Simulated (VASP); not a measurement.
A run of VASP 6.6.1:

File POSCAR:

```
MgO
1.0
    0.0000000000      2.1021086852      1.9759821641
    2.1021086852      0.0000000000      1.9759821641
    2.1021086852      2.1021086852      0.0000000000
Mg O
1 1
Direct
    0.0000000000      0.0000000000      0.0000000000
    0.5000000000      0.5000000000      0.5000000000
```

INCAR.step1

```
  PREC = Accurate
  ENCUT = 920
  ISMEAR = 0
  SIGMA = 0.05
  LREAL = False
  LASPH = True
  NELM = 120
  NBANDS = 15
  GGA = PE
  ALGO = Normal
  EDIFF = 1E-5
  LWAVE = True
  LCHARG = False
  GGA_COMPAT = False
```

File INCAR.step2:

```
  PREC = Accurate
  ENCUT = 920
  EDIFF = 1E-6
  ISMEAR = 0
  SIGMA = 0.05
  LREAL = False
  LASPH = True
  NELM = 120
  ALGO = Normal
  ISIF = 2
  LWAVE = False
  LCHARG = False
  METAGGA = R2SCAN
  LMIXTAU = True
  NBANDS = 15
  ISTART = 1
  GGA_COMPAT = False
```

KPOINTS

```
regular mesh
0
Gamma
  10 10 10
```

Potentials or basis: VASP PAW PBE potentials, release 64 (Mg_sv, O).

Launch:

```console
$ cat potpaw_PBE.64/Mg_sv/POTCAR potpaw_PBE.64/O/POTCAR > POTCAR
$ cp INCAR.step1 INCAR
$ mpirun -np 1 vasp_std > vasp.out
$ cp INCAR.step2 INCAR
$ mpirun -np 1 vasp_std > vasp.out
```

Hardware: 1 thread of Intel(R) Xeon(R) Platinum 8259CL CPU @ 2.50GHz (Skylake/Cascade Lake), on a shared host.

Problem. Estimate the wall time of this run.

Solution. Run time: 4.4 min on 1 thread of Intel(R) Xeon(R) Platinum 8259CL CPU @ 2.50GHz (Skylake/Cascade Lake), with other jobs on the host, peak memory 0.2 GiB. Counts: k points 102.
